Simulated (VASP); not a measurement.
# PbO in VASP: single point with PBE+D3(BJ)

Aim: the single point of PbO with PBE+D3(BJ).

Program: VASP 6.6.1. These are calculated values, not measurements. Logs are shortened: lines on timing, memory, paths and dates and some standing lists are left out, and cuts for length are marked.

**1. The cell of the first run**

The cell holds a slab with vacuum, 16 atoms: a = 4.034 Å, b = 6.419 Å, c = 25.983 Å, α = 90.00°, β = 90.00°, γ = 90.00°.

**2. Single point, PBE+D3(BJ)**

The input, INCAR:

```
SYSTEM = PbO
  PREC = Accurate
  ENCUT = 520
  EDIFF = 1E-6
  ISMEAR = 0
  SIGMA = 0.05
  LREAL = Auto
  LASPH = .True.
  NELM = 60
  ALGO = Normal
  ISIF = 2
  LWAVE = .False.
  LCHARG = .True.
  LDIPOL = .True.
  IDIPOL = 3
  DIPOL = 0.5 0.5 0.500
  GGA = PE
  IVDW = 12
  LELF = .True.
  LVHAR = .True.
  LVACPOTAV = .True.
  NBANDS = 94
```

The input, KPOINTS:

```
Automatic mesh
0
Gamma
  7 4 1
  0 0 0
```

The input, POSCAR:

```
PbO
1.0
    4.0342382137      0.0000000000      0.0000000000
    0.0000000000      6.4191604028      0.0000000000
    0.0000000000      0.0000000000     25.9829047727
O Pb
8 8
Direct
    0.5000000000      0.1974861421      0.2886513292
    0.0000000000      0.3949722842      0.3490366637
    0.5000000000      0.5924584264      0.4094219982
    0.0000000000      0.7899445685      0.4698073327
    0.5000000000      0.9874307106      0.5301926673
    0.0000000000      0.1849168527      0.5905780018
    0.5000000000      0.3824029948      0.6509633363
    0.0000000000      0.5798891370      0.7113486708
    0.0000000000      0.0536305861      0.3173665951
    0.5000000000      0.5388278402      0.3203213978
    0.0000000000      0.4486028704      0.4381372642
    0.5000000000      0.9338001245      0.4410920668
    0.0000000000      0.8435751546      0.5589079332
    0.5000000000      0.3287724087      0.5618627358
    0.0000000000      0.2385474388      0.6796786022
    0.5000000000      0.7237446930      0.6826334049
```

Potentials or basis: VASP PAW PBE potentials, release 64 (O, Pb_d).

Launch:

```bash
$ cat potpaw_PBE.64/O/POTCAR potpaw_PBE.64/Pb_d/POTCAR > POTCAR
$ mpirun -np 1 vasp_std > vasp.out
```

OUTCAR:

```text
SYSTEM = PbO
   PREC = Accurate
   ENCUT = 520
   EDIFF = 1E-6
   ISMEAR = 0
   LREAL = Auto
   LASPH = .True.
   NELM = 60
   ISIF = 2
   GGA = PE
   IVDW = 12
 IVDW          = 12

 ion  position               nearest neighbor table
   1  0.500  0.197  0.289-  10 2.34   9 2.34   9 2.34
   2  0.000  0.395  0.349-   9 2.34  10 2.34  10 2.34  11 2.34
   3  0.500  0.592  0.409-  10 2.34  12 2.34  11 2.34  11 2.34
   4  0.000  0.790  0.470-  11 2.34  12 2.34  12 2.34  13 2.34
   5  0.500  0.987  0.530-  14 2.34  13 2.34  13 2.34  12 2.34
   6  0.000  0.185  0.591-  15 2.34  13 2.34  14 2.34  14 2.34
   7  0.500  0.382  0.651-  15 2.34  15 2.34  16 2.34  14 2.34
   8  0.000  0.580  0.711-  16 2.34  16 2.34  15 2.34
   9  0.000  0.054  0.317-   2 2.34   1 2.34   1 2.34  10 3.71  10 3.71  12 3.87  12 3.87  10 3.87
                            10 3.87  11 4.03
  10  0.500  0.539  0.320-   3 2.34   1 2.34   2 2.34   2 2.34   9 3.71   9 3.71  11 3.71  11 3.71
                             9 3.87   9 3.87  12 4.03
  11  0.000  0.449  0.438-   4 2.34   3 2.34   3 2.34   2 2.34  12 3.71  12 3.71  10 3.71  10 3.71
                            14 3.87  14 3.87  12 3.87  12 3.87  13 4.03   9 4.03
  12  0.500  0.934  0.441-   3 2.34   4 2.34   4 2.34   5 2.34  11 3.71  11 3.71  13 3.71  13 3.71
                             9 3.87   9 3.87  11 3.87  11 3.87  14 4.03  10 4.03
  13  0.000  0.844  0.559-   6 2.34   5 2.34   5 2.34   4 2.34  14 3.71  14 3.71  12 3.71  12 3.71
                            16 3.87  16 3.87  14 3.87  14 3.87  11 4.03  15 4.03
  14  0.500  0.329  0.562-   5 2.34   6 2.34   6 2.34   7 2.34  13 3.71  13 3.71  15 3.71  15 3.71
                            11 3.87  11 3.87  13 3.87  13 3.87  12 4.03  16 4.03
  15  0.000  0.239  0.680-   6 2.34   7 2.34   7 2.34   8 2.34  16 3.71  16 3.71  14 3.71  14 3.71
                            16 3.87  16 3.87  13 4.03
  16  0.500  0.724  0.683-   8 2.34   8 2.34   7 2.34  15 3.71  15 3.71  15 3.87  15 3.87  13 3.87
                            13 3.87  14 4.03

  LATTYP: Found a simple orthorhombic cell.
 ALAT       =     4.0342382137
 B/A-ratio  =     1.5911703927
 C/A-ratio  =     6.4405975543

  Lattice vectors:

 A1 = (   4.0342382137,   0.0000000000,   0.0000000000)
 A2 = (   0.0000000000,   6.4191604028,   0.0000000000)
 A3 = (   0.0000000000,   0.0000000000,  25.9829047727)

Analysis of symmetry for initial positions (statically):
=====================================================================
 Subroutine PRICEL returns:
 Original cell was already a primitive cell.

 Routine SETGRP: Setting up the symmetry group for a
 simple orthorhombic supercell.

 Subroutine GETGRP returns: Found  4 space group operations
 (whereof  2 operations were pure point group operations)
 out of a pool of  8 trial point group operations.

The static configuration has the point symmetry C_1h.
 The point group associated with its full space group is C_2h.

Analysis of symmetry for dynamics (positions and initial velocities):
=====================================================================
 Subroutine PRICEL returns:
 Original cell was already a primitive cell.

 Routine SETGRP: Setting up the symmetry group for a
 simple orthorhombic supercell.

 Subroutine GETGRP returns: Found  4 space group operations
 (whereof  2 operations were pure point group operations)
 out of a pool of  8 trial point group operations.

The dynamic configuration has the point symmetry C_1h.
 The point group associated with its full space group is C_2h.

 Subroutine INISYM returns: Found  4 space group operations
 (whereof  2 operations are pure point group operations),
 and found     1 'primitive' translations

----------------------------------------------------------------------------------------

                                     Primitive cell

  volume of cell :     672.8643

  direct lattice vectors                    reciprocal lattice vectors
     4.034238214  0.000000000  0.000000000     0.247878273  0.000000000  0.000000000
     0.000000000  6.419160403  0.000000000     0.000000000  0.155783613  0.000000000
     0.000000000  0.000000000 25.982904773     0.000000000  0.000000000  0.038486844

  length of vectors
     4.034238214  6.419160403 25.982904773     0.247878273  0.155783613  0.038486844

  position of ions in fractional coordinates (direct lattice)
     0.500000000  0.197486142  0.288651329
     0.000000000  0.394972284  0.349036664
     0.500000000  0.592458426  0.409421998
     0.000000000  0.789944568  0.469807333
     0.500000000  0.987430711  0.530192667
     0.000000000  0.184916853  0.590578002
[... 8 lines left out ...]
     0.000000000  0.238547439  0.679678602
     0.500000000  0.723744693  0.682633405

[... 37 lines left out ...]
  Shift w.r.t. Gamma in fractional coordinates (k-lattice)
     0.000000000  0.000000000  0.000000000

 Subroutine IBZKPT returns following result:
 ===========================================

 Found     12 irreducible k-points:

 Following reciprocal coordinates:
            Coordinates               Weight
  0.000000  0.000000  0.000000      1.000000
  0.142857  0.000000  0.000000      2.000000
  0.285714  0.000000  0.000000      2.000000
  0.428571  0.000000  0.000000      2.000000
  0.000000  0.250000  0.000000      2.000000
  0.142857  0.250000  0.000000      4.000000
  0.285714  0.250000  0.000000      4.000000
  0.428571  0.250000  0.000000      4.000000
  0.000000  0.500000  0.000000      1.000000
  0.142857  0.500000  0.000000      2.000000
  0.285714  0.500000  0.000000      2.000000
  0.428571  0.500000  0.000000      2.000000
   k-points           NKPTS =     12   k-points in BZ     NKDIM =     12   number of bands    NBANDS=     94
   number of dos      NEDOS =    301   number of ions     NIONS =     16
   total plane-waves  NPLWV = 282240
   dimension x,y,z NGX =    30 NGY =   48 NGZ =  196
   dimension x,y,z NGXF=    60 NGYF=   96 NGZF=  392
   ions per type =               8   8
   NGX,Y,Z   is equivalent  to a cutoff of  12.36, 12.43, 12.54 a.u.
   NGXF,Y,Z  is equivalent  to a cutoff of  24.73, 24.86, 25.08 a.u.
 SYSTEM =  PbO
   PREC   = accura    normal or accurate (medium, high low for compatibility)
   ISTART =      0    job   : 0-new  1-cont  2-samecut
   ICHARG =      2    charge: 1-file 2-atom 10-const
   ISPIN  =      1    spin polarized calculation?
   LNONCOLLINEAR =      F non collinear calculations
   LSORBIT =      F    spin-orbit coupling
   LASPH  =      T    aspherical Exc in radial PAW
   ENCUT  =  520.0 eV  38.22 Ry    6.18 a.u.   7.50 11.94 48.31*2*pi/ulx,y,z
   NELM   =     60;   NELMIN=  2; NELMDL= -5     # of ELM steps
   EDIFF  = 0.1E-05   stopping-criterion for ELM
   LREAL  =      T    real-space projection
   EDIFFG = 0.1E-04   stopping-criterion for IOM
   NSW    =      0    number of steps for IOM
   IBRION =     -1    ionic relax: 0-MD 1-quasi-New 2-CG
   NFREE  =      0    steps in history (QN), initial steepest desc. (CG)
   ISIF   =      2    stress and relaxation
   ISYM   =      2    0-nonsym 1-usesym 2-fastsym
   POTIM  = 0.5000    time-step for ionic-motion
   TEBEG  =    0.0;   TEEND  =   0.0 temperature during run
   PSTRESS=    0.0 pullay stress
   NELECT =     160.0000    total number of electrons
   NUPDOWN=      -1.0000    fix difference up-down
   EMIN   =  10.00;   EMAX   =-10.00  energy-range for DOS
   EFERMI =   0.00;   METHOD = LEGACY
   ISMEAR =     0;   SIGMA  =   0.05  broadening in eV -4-tet -1-fermi 0-gaus
   EFERMI_NEDOS =   21; number of points for ismear=-14 and -15
   IALGO  =     38    algorithm
   IMIX   =      4    mixing-type and parameters
     AMIX     =   0.40;   BMIX     =  1.00
     AMIX_MAG =   1.60;   BMIX_MAG =  1.00
  volume/ion in A,a.u.               =      42.05       283.79
  Fermi-wavevector in a.u.,A,eV,Ry     =   1.014236  1.916628 13.995967  1.028675
  Thomas-Fermi vector in A             =   2.147452
   LORBIT       =      0    0 simple, 1 ext, 2 COOP (PROOUT), +10 PAW based schemes
   GGA     = PE    functional components
   LHFCALC =     F    Hartree Fock is set to
   AEXX    =    0.0000 exact exchange contribution
   IVDW    =    12    specifies the selected vdW correction
   LEPSILON=     F    determine dielectric tensor
   LRPA    =     F    only Hartree local field effects (RPA)
 non-spin polarized calculation
 Gauss-broadening in eV      SIGMA  =   0.05
  energy-cutoff  :      520.00
  volume of cell :      672.86
 maximum number of plane-waves:     18208
 NGX is ok and might be reduce to    30
   NGX = 15   NGY = 23   NGZ = 97

 number of electron     159.9999991 magnetization

 dipolmoment           0.000000      0.000000      0.000001 electrons x Angstroem

 Free energy of the ion-electron system (eV)
  ---------------------------------------------------
  ext. energy  EPLUGINS =         0.00000000
  ---------------------------------------------------
  free energy    TOTEN  =       -84.69627632 eV

  energy without entropy =      -84.69627632  energy(sigma->0) =      -84.69627632

 E-fermi :  -0.0761     XC(G=0):  -5.1806

 val. band max:       -0.3418495911   @ k =   0.0000   0.0000   0.0000
 cond. band min:       1.0754953040   @ k =   0.4286   0.5000   0.0000
 fundamental gap:      1.4173448952
 Fermi energy:        -0.0761043251

 k-point     1 :       0.0000    0.0000    0.0000
  band No.  band energies     occupation
      1     -18.4653      2.00000
      2     -18.3147      2.00000
      3     -18.2199      2.00000
      4     -18.1549      2.00000
      5     -18.0261      2.00000
      6     -18.0233      2.00000
[... 1129 lines left out ...]
     91       4.6681      0.00000
     92       4.9561      0.00000
 [bands above 92 left out]

------------------------ aborting loop because EDIFF is reached ----------------------------------------

 Edisp (eV)   -3.03884

 E8    (eV) :    -1.4244

  FORCE on cell =-STRESS in cart. coord.  units (eV):
  Direction    XX          YY          ZZ          XY          YZ          ZX
  --------------------------------------------------------------------------------------
  -------------------------------------------------------------------------------------
  Total      -4.97727    -4.15648     0.39734     0.00000    -0.24166     0.00000
  in kB     -11.85154    -9.89711     0.94611     0.00000    -0.57543     0.00000
  external pressure =       -6.93 kB  Pullay stress =        0.00 kB

 VOLUME and BASIS-vectors are now :
 -----------------------------------------------------------------------------
  energy-cutoff  :      520.00
  volume of cell :      672.86
      direct lattice vectors                 reciprocal lattice vectors
     4.034238214  0.000000000  0.000000000     0.247878273  0.000000000  0.000000000
     0.000000000  6.419160403  0.000000000     0.000000000  0.155783613  0.000000000
     0.000000000  0.000000000 25.982904773     0.000000000  0.000000000  0.038486844

 POSITION                                       TOTAL-FORCE (eV/Angst)
 -----------------------------------------------------------------------------------
      2.01712      1.26770      7.50000         0.000000     -0.332366      0.364411
      0.00000      2.53539      9.06899         0.000000     -0.417339      0.256700
      2.01712      3.80309     10.63797         0.000000      0.093206      0.215548
      0.00000      5.07078     12.20696         0.000000      0.089898      0.064245
      2.01712      6.33848     13.77595         0.000000     -0.089898     -0.064245
      0.00000      1.18701     15.34493         0.000000     -0.093206     -0.215548
[... 8 lines left out ...]
      0.00000      1.53127     17.66002         0.000000      0.393316      0.580993
      2.01712      4.64583     17.73680         0.000000     -1.134058      0.247004
 -----------------------------------------------------------------------------------
    total drift:                                0.000000      0.000015      0.000086

  FREE ENERGIE OF THE ION-ELECTRON SYSTEM (eV)
  ---------------------------------------------------
  free  energy   TOTEN  =       -87.7351174827 eV

  energy  without entropy=      -87.7351174827  energy(sigma->0) =      -87.73511748

 vacuum level on the upper side and lower side of the slab         4.843         4.843
```

Run time: 31 min. Hardware: 1 thread of Oxide Virtual Turin-like, shared host; peak memory 0.83 GiB.

Results:

```yaml
Free_energy: -87.7351 eV
Largest_force: 1.161 eV/Å
Band_gap_on_the_k_mesh: 1.42 eV (least direct gap 1.84 eV)
Dispersion_energy_per_atom: -0.190 eV
```

Forces on the atoms (eV/Å):
```
O    0.000 -0.332  0.364
O    0.000 -0.417  0.257
O    0.000  0.093  0.216
O    0.000  0.090  0.064
O    0.000 -0.090 -0.064
O    0.000 -0.093 -0.216
O    0.000  0.417 -0.257
O    0.000  0.332 -0.364
Pb   0.000  1.134 -0.247
Pb   0.000 -0.393 -0.581
Pb   0.000 -0.083 -0.023
Pb   0.000 -0.076 -0.009
Pb   0.000  0.076  0.009
Pb   0.000  0.083  0.023
Pb   0.000  0.393  0.581
Pb   0.000 -1.134  0.247
```

Caveat: spin-orbit coupling is left out, which moves the levels of the heavy elements.
